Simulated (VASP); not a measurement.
# In8CuAu7 (P1) in VASP: single point with PBE

Aim: the single point of In8CuAu7 with PBE.

Everything below comes from runs of VASP 6.6.1. Logs are shortened: lines on timing, memory, paths and dates and some standing lists are left out, and cuts for length are marked.

## Step 1: The cell of the first run

The typed cell holds 16 atoms: a = 7.287 Å, b = 7.050 Å, c = 7.224 Å, α = 77.55°, β = 95.08°, γ = 97.62°.

## Step 2: Single point, PBE

Contents of INCAR:

```
ALGO = Fast ; EDIFF = 1E-7
ENCUT = 520 ; GGA = PE
ISIF = 2 ; ISMEAR = 0
ISYM = 0 ; LASPH = True
LCHARG = True ; LELF = True
LREAL = Auto ; LVHAR = True
LWAVE = False ; NBANDS = 110
NELM = 80 ; PREC = Accurate
SIGMA = 0.1
```

Contents of KPOINTS:

```
k-points
0
Gamma
  3 3 3
```

Contents of POSCAR:

```
In8CuAu7
1.0
    7.2653972112     -0.4733563504     -0.2991542653
   -0.4504812770      6.9944987735      0.7627539587
   -0.2958196591      0.7682703997      7.1772141036
Cu In Au
1 8 7
Direct
    0.8357114262      0.7551573699      0.6664879905
    0.9558775674      0.5449441705      0.0835605624
    0.1629131527      0.0790425776      0.2410998354
    0.4487634856      0.4400868901      0.0716680809
    0.5367483084      0.0282848343      0.4842796848
    0.0902441269      0.5613463024      0.5054070186
    0.2828398670      0.1879740390      0.7515956267
    0.7325972552      0.7525966118      0.2915794876
    0.7457159381      0.3337564263      0.7422867050
    0.9488041322      0.9878967421      0.9203477450
    0.5570489839      0.9123475343      0.8970204676
    0.9432626665      0.1578765764      0.5086774237
    0.7390058951      0.1791331593      0.1407382097
    0.3367297530      0.7409324284      0.2266025870
    0.4796653373      0.5963713906      0.6609730957
    0.1897782418      0.7519620372      0.8063676272
```

Potentials or basis: VASP PAW PBE potentials, release 64 (Cu, In_d, Au).

The run is started by

```sh
$ cat potpaw_PBE.64/Cu/POTCAR potpaw_PBE.64/In_d/POTCAR potpaw_PBE.64/Au/POTCAR > POTCAR
$ mpirun -np 1 vasp_std > vasp.out
```

OUTCAR:

```text
EDIFF = 1E-7
   ENCUT = 520
   GGA = PE
   ISIF = 2
   ISMEAR = 0
   ISYM = 0
   LASPH = True
   LREAL = Auto
   NELM = 80
   PREC = Accurate

 ion  position               nearest neighbor table
   1  0.836  0.755  0.666-  15 2.69  16 2.69  10 2.72   8 2.75  12 2.85   6 2.90   9 2.90   5 3.11
                             2 3.16  11 3.18
   2  0.956  0.545  0.084-  16 2.78  13 2.81   8 3.01  10 3.10  14 3.13   6 3.14   1 3.16   9 3.31
                            12 3.64   4 3.67   3 3.71   4 3.77
   3  0.163  0.079  0.241-  12 2.80  10 2.82  14 2.87   5 3.13   4 3.17  13 3.24   7 3.61   8 3.63
                             2 3.71   6 3.73   7 3.93
   4  0.449  0.440  0.072-  14 2.84  13 2.93  15 2.95   3 3.17   7 3.27  16 3.27  11 3.31   8 3.37
                             9 3.61   2 3.67   5 3.76   2 3.77
   5  0.537  0.028  0.484-  11 2.91  13 2.93  12 2.98  15 3.03   1 3.11   3 3.13   8 3.16  14 3.17
                             7 3.25   9 3.28  16 3.66   4 3.76
   6  0.090  0.561  0.505-  16 2.79  14 2.80   1 2.90  12 2.90  15 2.96   2 3.14   9 3.21   8 3.21
                             7 3.25   3 3.73
   7  0.283  0.188  0.752-  10 2.88  12 2.92  11 2.94  15 3.01  16 3.01   5 3.25   6 3.25   4 3.27
                             9 3.40   3 3.61   3 3.93
   8  0.733  0.753  0.292-   1 2.75  14 2.87  13 2.97   2 3.01  11 3.06   5 3.16   6 3.21  10 3.25
                            15 3.29   4 3.37   3 3.63  12 3.65   9 3.90
   9  0.746  0.334  0.742-  15 2.80  13 2.85  12 2.87   1 2.90  10 3.01  11 3.12   6 3.21   5 3.28
                             2 3.31   7 3.40   4 3.61   8 3.90
  10  0.949  0.988  0.920-   1 2.72   3 2.82  11 2.83  16 2.85   7 2.88  13 2.93  12 2.96   9 3.01
                             2 3.10   8 3.25
  11  0.557  0.912  0.897-  10 2.83  16 2.84   5 2.91  14 2.94   7 2.94  13 2.96  15 3.05   8 3.06
                             9 3.12   1 3.18   4 3.31
  12  0.943  0.158  0.509-   3 2.80   1 2.85   9 2.87   6 2.90  13 2.91   7 2.92  10 2.96   5 2.98
                             2 3.64   8 3.65
  13  0.739  0.179  0.141-   2 2.81   9 2.85  12 2.91   4 2.93   5 2.93  10 2.93  11 2.96   8 2.97
                             3 3.24
  14  0.337  0.741  0.227-   6 2.80   4 2.84   3 2.87   8 2.87  11 2.94  16 3.12   2 3.13   5 3.17
                            15 3.21
  15  0.480  0.596  0.661-   1 2.69   9 2.80  16 2.88   4 2.95   6 2.96   7 3.01   5 3.03  11 3.05
                            14 3.21   8 3.29
  16  0.190  0.752  0.806-   1 2.69   2 2.78   6 2.79  11 2.84  10 2.85  15 2.88   7 3.01  14 3.12
                             4 3.27   5 3.66

IMPORTANT INFORMATION: All symmetrisations will be switched off!
NOSYMM: (Re-)initialisation of all symmetry stuff for point group C_1.

----------------------------------------------------------------------------------------

                                     Primitive cell

  volume of cell :     358.5337

  direct lattice vectors                    reciprocal lattice vectors
     7.265397211 -0.473356350 -0.299154265     0.138383131  0.008388509  0.004805738
    -0.450481277  6.994498774  0.762753959     0.008834731  0.145193653 -0.015177825
    -0.295819659  0.768270400  7.177214104     0.004829057 -0.015080723  0.141143149

  length of vectors
     7.286944225  7.050371627  7.224275117     0.138720413  0.146251891  0.142028647

  position of ions in fractional coordinates (direct lattice)
     0.835711426  0.755157370  0.666487991
     0.955877567  0.544944171  0.083560562
     0.162913153  0.079042578  0.241099835
     0.448763486  0.440086890  0.071668081
     0.536748308  0.028284834  0.484279685
     0.090244127  0.561346302  0.505407019
[... 8 lines left out ...]
     0.479665337  0.596371391  0.660973096
     0.189778242  0.751962037  0.806367627

  ion indices of the primitive-cell ions
   primitive index   ion index
                 1           1
                 2           2
                 3           3
                 4           4
                 5           5
                 6           6
[... 8 lines left out ...]
                15          15
                16          16

----------------------------------------------------------------------------------------

 KPOINTS: k-points

Automatic generation of k-mesh.
 Grid dimensions read from file:
 generate k-points for:    3    3    3

 Generating k-lattice:

  Cartesian coordinates                     Fractional coordinates (reciprocal lattice)
     0.046127710  0.002796170  0.001601913     0.333333333 -0.000000000 -0.000000000
     0.002944910  0.048397884 -0.005059275    -0.000000000  0.333333333  0.000000000
     0.001609686 -0.005026908  0.047047716     0.000000000  0.000000000  0.333333333

  Length of vectors
     0.046240138  0.048750630  0.047342882

  Shift w.r.t. Gamma in fractional coordinates (k-lattice)
     0.000000000  0.000000000  0.000000000

 Subroutine IBZKPT returns following result:
 ===========================================

 Found     14 irreducible k-points:

 Following reciprocal coordinates:
            Coordinates               Weight
  0.000000  0.000000  0.000000      1.000000
  0.333333  0.000000  0.000000      2.000000
 -0.000000  0.333333  0.000000      2.000000
  0.333333  0.333333  0.000000      2.000000
 -0.333333  0.333333 -0.000000      2.000000
  0.000000 -0.000000  0.333333      2.000000
  0.333333  0.000000  0.333333      2.000000
 -0.333333  0.000000  0.333333      2.000000
 -0.000000  0.333333  0.333333      2.000000
  0.333333  0.333333  0.333333      2.000000
 -0.333333  0.333333  0.333333      2.000000
  0.000000 -0.333333  0.333333      2.000000
  0.333333 -0.333333  0.333333      2.000000
 -0.333333 -0.333333  0.333333      2.000000
   k-points           NKPTS =     14   k-points in BZ     NKDIM =     14   number of bands    NBANDS=    110
   number of dos      NEDOS =    301   number of ions     NIONS =     16
   total plane-waves  NPLWV = 157464
   dimension x,y,z NGX =    54 NGY =   54 NGZ =   54
   dimension x,y,z NGXF=   108 NGYF=  108 NGZF=  108
   ions per type =               1   8   7
   NGX,Y,Z   is equivalent  to a cutoff of  12.32, 12.73, 12.43 a.u.
   NGXF,Y,Z  is equivalent  to a cutoff of  24.64, 25.47, 24.85 a.u.
 SYSTEM =  unknown system
   PREC   = accura    normal or accurate (medium, high low for compatibility)
   ISTART =      0    job   : 0-new  1-cont  2-samecut
   ICHARG =      2    charge: 1-file 2-atom 10-const
   ISPIN  =      1    spin polarized calculation?
   LNONCOLLINEAR =      F non collinear calculations
   LSORBIT =      F    spin-orbit coupling
   LASPH  =      T    aspherical Exc in radial PAW
   ENCUT  =  520.0 eV  38.22 Ry    6.18 a.u.  13.55 13.11 13.43*2*pi/ulx,y,z
   NELM   =     80;   NELMIN=  2; NELMDL= -5     # of ELM steps
   EDIFF  = 0.1E-06   stopping-criterion for ELM
   LREAL  =      T    real-space projection
   EDIFFG = 0.1E-05   stopping-criterion for IOM
   NSW    =      0    number of steps for IOM
   IBRION =     -1    ionic relax: 0-MD 1-quasi-New 2-CG
   NFREE  =      0    steps in history (QN), initial steepest desc. (CG)
   ISIF   =      2    stress and relaxation
   ISYM   =      0    0-nonsym 1-usesym 2-fastsym
   POTIM  = 0.5000    time-step for ionic-motion
   TEBEG  =    0.0;   TEEND  =   0.0 temperature during run
   PSTRESS=    0.0 pullay stress
   NELECT =     192.0000    total number of electrons
   NUPDOWN=      -1.0000    fix difference up-down
   EMIN   =  10.00;   EMAX   =-10.00  energy-range for DOS
   EFERMI =   0.00;   METHOD = LEGACY
   ISMEAR =     0;   SIGMA  =   0.10  broadening in eV -4-tet -1-fermi 0-gaus
   EFERMI_NEDOS =   21; number of points for ismear=-14 and -15
   IALGO  =     68    algorithm
   IMIX   =      4    mixing-type and parameters
     AMIX     =   0.40;   BMIX     =  1.00
     AMIX_MAG =   1.60;   BMIX_MAG =  1.00
  volume/ion in A,a.u.               =      22.41       151.22
  Fermi-wavevector in a.u.,A,eV,Ry     =   1.329429  2.512257 24.046696  1.767382
  Thomas-Fermi vector in A             =   2.458592
   LORBIT       =      0    0 simple, 1 ext, 2 COOP (PROOUT), +10 PAW based schemes
   GGA     = PE    functional components
   LHFCALC =     F    Hartree Fock is set to
   AEXX    =    0.0000 exact exchange contribution
   IVDW    =     0    specifies the selected vdW correction
   LEPSILON=     F    determine dielectric tensor
   LRPA    =     F    only Hartree local field effects (RPA)
 non-spin polarized calculation
 RMM-DIIS sequential band-by-band and
 Gauss-broadening in eV      SIGMA  =   0.10
  energy-cutoff  :      520.00
  volume of cell :      358.53
 maximum number of plane-waves:      9678
 NGX is ok and might be reduce to    54
   NGX = 27   NGY = 27   NGZ = 27

 number of electron     192.0000001 magnetization

 Free energy of the ion-electron system (eV)
  ---------------------------------------------------
  ext. energy  EPLUGINS =         0.00000000
  ---------------------------------------------------
  free energy    TOTEN  =       -48.42962486 eV

  energy without entropy =      -48.40293932  energy(sigma->0) =      -48.41628209

 E-fermi :   7.5824     XC(G=0): -10.8746

 val. band max:        7.5242887540   @ k =   0.3333  -0.3333   0.3333
 cond. band min:       7.5955132209   @ k =  -0.3333   0.3333   0.3333
 fundamental gap:      0.0712244669
 Fermi energy:         7.5824348022

 k-point     1 :       0.0000    0.0000    0.0000
  band No.  band energies     occupation
      1      -7.2415      2.00000
      2      -7.2179      2.00000
      3      -7.1663      2.00000
      4      -7.1551      2.00000
      5      -7.1453      2.00000
      6      -7.1272      2.00000
[... 100 lines left out ...]
    107      11.4882      0.00000
    108      12.0230      0.00000

 k-point     2 :       0.3333    0.0000    0.0000
  band No.  band energies     occupation
      1      -7.2404      2.00000
      2      -7.2197      2.00000
      3      -7.1683      2.00000
      4      -7.1519      2.00000
      5      -7.1462      2.00000
      6      -7.1296      2.00000
[... 1324 lines left out ...]
 k-point    14 :      -0.3333   -0.3333    0.3333
  band No.  band energies     occupation
      1      -7.2414      2.00000
      2      -7.2076      2.00000
      3      -7.1777      2.00000
      4      -7.1572      2.00000
      5      -7.1393      2.00000
      6      -7.1304      2.00000
[... 100 lines left out ...]
    107      10.7723      0.00000
    108      11.4715      0.00000
 [bands above 108 left out]

------------------------ aborting loop because EDIFF is reached ----------------------------------------

  FORCE on cell =-STRESS in cart. coord.  units (eV):
  Direction    XX          YY          ZZ          XY          YZ          ZX
  --------------------------------------------------------------------------------------
  -------------------------------------------------------------------------------------
  Total       -0.1980398     -0.1894583     -0.0741535     -0.0459040      0.1074771      0.0034836
  in kB       -0.8849791     -0.8466310     -0.3313695     -0.2051307      0.4802825      0.0155673
  external PRESSURE =      -0.6876599 kB  Pullay stress =       0.0000000 kB

 VOLUME and BASIS-vectors are now :
 -----------------------------------------------------------------------------
  energy-cutoff  :      520.00
  volume of cell :      358.53
      direct lattice vectors                 reciprocal lattice vectors
     7.265397211 -0.473356350 -0.299154265     0.138383131  0.008388509  0.004805738
    -0.450481277  6.994498774  0.762753959     0.008834731  0.145193653 -0.015177825
    -0.295819659  0.768270400  7.177214104     0.004829057 -0.015080723  0.141143149

 POSITION                                       TOTAL-FORCE (eV/Angst)
 -----------------------------------------------------------------------------------
      5.53443      5.39840      5.10952         0.002168      0.027320     -0.008846
      6.67462      3.42334      0.72944         0.017371      0.016176      0.004155
      1.07670      0.66098      1.74198        -0.010925      0.001009     -0.001651
      3.04099      2.92082      0.71581        -0.011975      0.021852     -0.001975
      3.74369      0.31582      3.33678         0.000165     -0.008299     -0.017077
      0.25327      4.27191      4.02859         0.007293     -0.032921     -0.025642
[... 8 lines left out ...]
      3.02078      4.45207      5.05534         0.010242     -0.005023      0.001435
      0.80153      5.78927      6.30426         0.011263      0.012165      0.009878
 -----------------------------------------------------------------------------------
    total drift:                               -0.021438      0.008476     -0.033562

  FREE ENERGIE OF THE ION-ELECTRON SYSTEM (eV)
  ---------------------------------------------------
  free  energy   TOTEN  =       -48.4296248623 eV

  energy  without entropy=      -48.4029393203  energy(sigma->0) =      -48.41628209
```

Run time: 40 min. Hardware: 1 thread of Oxide Virtual Turin-like, shared host; peak memory 0.57 GiB.

What came out:

| Property | Result |
| --- | --- |
| Free energy | -48.4296 eV |
| Pressure | -0.1 GPa |
| Largest force | 0.042 eV/Å |
| Band gap on the k mesh | zero (bands 96 and 97 overlap by 1.11 eV) |

Forces on the atoms (eV/Å):
```
Cu   0.002  0.027 -0.009
In   0.017  0.016  0.004
In  -0.011  0.001 -0.002
In  -0.012  0.022 -0.002
In   0.000 -0.008 -0.017
In   0.007 -0.033 -0.026
In   0.010  0.008  0.005
In  -0.011 -0.002 -0.012
In  -0.021  0.016 -0.027
Au   0.010 -0.022  0.016
Au  -0.014 -0.007  0.016
Au  -0.007 -0.020  0.007
Au   0.008 -0.001  0.026
Au   0.000 -0.004  0.009
Au   0.010 -0.005  0.001
Au   0.011  0.012  0.010
```

Levels at points of the mesh, in eV from the Fermi level:
```csv
k point,band 92,band 93,band 94,band 95,band 96,band 97,band 98,band 99,band 100,band 101
"(0.00, 0.00, 0.00)",-1.64,-1.49,-1.29,-0.83,-0.64,-0.47,-0.30,-0.17,0.59,1.16
```

Caveat: spin-orbit coupling is left out, which moves the levels of the heavy elements.

The gap in the log of VASP goes by the Fermi energy; the results here count the filled bands.